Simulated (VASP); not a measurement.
Input of a VASP 6.6.1 run:

INCAR

```
ALGO = Normal
EDIFF = 1E-6
ENCUT = 520
GGA = PS
GGA_COMPAT = False
ISIF = 2
ISMEAR = -1
LASPH = True
LCHARG = True
LELF = True
LREAL = False
LVHAR = True
LWAVE = False
NBANDS = 70
NELM = 120
NELMDL = -8
PREC = Accurate
SIGMA = 0.02
```

The input KPOINTS:

```
k-points
0
Gamma
  1 1 1
```

POSCAR

```
Si20H8CO
1.0
    7.6791800000      0.0000000000      0.0000000000
    0.0000000000      7.6791800000      0.0000000000
    0.0000000000      0.0000000000     19.2555000000
H Si C O
8 20 1 1
Direct
    0.4093926695      0.0000000000      0.0519332139
    0.0906086327      0.0000000000      0.0519332139
    0.9093939718      0.0000000000      0.0519332139
    0.5906099349      0.0000000000      0.0519332139
    0.4093926695      0.5000013022      0.0519332139
    0.0906086327      0.5000013022      0.0519332139
    0.9093939718      0.5000013022      0.0519332139
    0.5906099349      0.5000013022      0.0519332139
    0.2500006511      0.0000000000      0.0968814105
    0.7500019533      0.0000000000      0.0968814105
    0.2500006511      0.5000013022      0.0968814105
    0.7500019533      0.5000013022      0.0968814105
    0.2496881177      0.2529046070      0.1683830594
    0.7501451978      0.2505085178      0.1670535691
    0.2500527400      0.7497284866      0.1690685778
    0.7499889311      0.7503405312      0.1691568643
   -0.0034378671      0.2464325618      0.2343745943
    0.5038949471      0.2466669618      0.2346082937
    0.0005599556      0.7585966210      0.2423203760
    0.4993762355      0.7585054654      0.2422632495
   -0.0026435114      0.0156917796      0.3130014801
    0.5022020580      0.0150927573      0.3131209265
    0.0029560448      0.5001705911      0.3063176755
    0.4969931685      0.5003268578      0.3062605489
    0.2497922955      0.0919629440      0.3628054322
    0.7501972867      0.0785109869      0.3657552388
    0.2498574067      0.3855880446      0.3541014256
    0.7499238200      0.3965918236      0.3539196593
    0.8411184528      0.7650035551      0.4324738386
    0.8389697858      0.7663969330      0.4915634494
```

Potentials or basis: VASP PAW PBE potentials, release 64 (H, Si, C, O).

The run is started by

```sh
$ cat potpaw_PBE.64/H/POTCAR potpaw_PBE.64/Si/POTCAR potpaw_PBE.64/C/POTCAR potpaw_PBE.64/O/POTCAR > POTCAR
$ mpirun -np 1 vasp_gam > vasp.out
```

Q: Predict the largest force.

A: 1.424 eV/Å.

Forces in eV/Å, atoms in the order of the input:
```
H   -0.810  0.011  0.108
H    0.803  0.021  0.113
H   -0.827 -0.065  0.084
H    0.832 -0.068  0.085
H   -0.893  0.052  0.085
H    0.897  0.054  0.091
H   -0.892  0.073  0.111
H    0.885  0.083  0.111
Si   0.010  0.047  0.536
Si  -0.014  0.039  0.314
Si   0.000  0.065  0.270
Si  -0.009  0.027  0.284
Si   0.004 -0.041 -0.083
Si   0.009 -0.141 -0.298
Si   0.005  0.104  0.179
Si  -0.005  0.088  0.294
Si  -0.017  0.366  0.086
Si  -0.026  0.376  0.132
Si   0.011  0.179 -0.014
Si  -0.024  0.167 -0.038
Si   0.053 -0.762 -1.122
Si  -0.030 -0.803 -1.085
Si   0.074 -0.215  0.094
Si  -0.119 -0.227  0.036
Si  -0.021  0.419  0.314
Si  -0.045  1.243  0.628
Si  -0.004 -0.037 -0.647
Si  -0.020 -1.020 -0.885
C    0.241  0.047 -1.203
O   -0.068 -0.083  1.420
```

Caveat: the k points lie up to 0.82 Å⁻¹ apart, too coarse for converged energies, forces and pressures; there is no dipole correction, which matters where the two faces differ; the PAW data sets were made with another functional, which shifts forces and pressure a little.

The PBEsol single point behind this (30 atoms in its input) took 6.3 min on one MPI rank of Intel Xeon 8481C. The host was shared, so the time is rough.
